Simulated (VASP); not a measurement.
Set up this calculation in VASP 6.6.1, as the native input.

```yaml
Task: single point
Functional: PBE
Potentials_or_basis: VASP PAW PBE potentials, release 64 (Ta_pv, H)
Cutoff: 500 eV
k_mesh: 6 × 6 × 6
Occupations: gaussian, width 0.1 eV
Spin: no spin polarisation
Dipole_correction: no
Further_INCAR_settings: ALGO = Normal; EDIFF = 1e-06; NBANDS = 25
```

The structure of Ta3H lies in POSCAR:

```
Ta3H
1.0
   -2.5701248004      2.5701248004      2.5701248004
    2.5701248004     -2.5701248004      2.5701248004
    2.5701248004      2.5701248004     -2.5701248004
Ta H
3 1
Direct
    0.5000000000      0.5000000000      0.0000000000
    0.5000000000      0.0000000000      0.5000000000
    0.0000000000      0.5000000000      0.5000000000
    0.0000000000      0.0000000000      0.0000000000
```

The cell was generated, and may not be a known phase.

These files were run (other wordings do the same):

INCAR

```
SYSTEM = Ta3H
ALGO     = Normal         ! electronic algorithm
EDIFF    = 1E-6           ! SCF threshold, eV
ENCUT    = 500            ! plane-wave cutoff, eV
GGA      = PE             ! functional
GGA_COMPAT= .FALSE.      
ISIF     = 2              ! what is computed and relaxed
ISMEAR   = 0              ! smearing method
LASPH    = .TRUE.         ! aspherical terms in the spheres
LCHARG   = .FALSE.        ! write CHGCAR
LREAL    = .FALSE.        ! projectors in reciprocal space
LWAVE    = .FALSE.        ! write WAVECAR
NBANDS   = 25             ! bands
NELM     = 120            ! most SCF steps
PREC     = Accurate       ! precision mode
SIGMA    = 0.1            ! smearing width, eV
```

KPOINTS

```
k-points
0
G
  6 6 6
  0 0 0
```

Potentials or basis: VASP PAW PBE potentials, release 64 (Ta_pv, H).

Command:

```console
$ cat potpaw_PBE.64/Ta_pv/POTCAR potpaw_PBE.64/H/POTCAR > POTCAR
$ mpirun -np 1 vasp_std > vasp.out
```

Results of the run:

```
Pressure               : 0.3 GPa
Band gap on the k mesh : zero (bands 17 and 18 overlap by 3.96 eV)
```

Caveat: spin-orbit coupling is left out, which moves the levels of the heavy elements.

It took 30 s on 1 thread of Intel Xeon 8481C, on a shared host, peak memory 0.18 GiB.
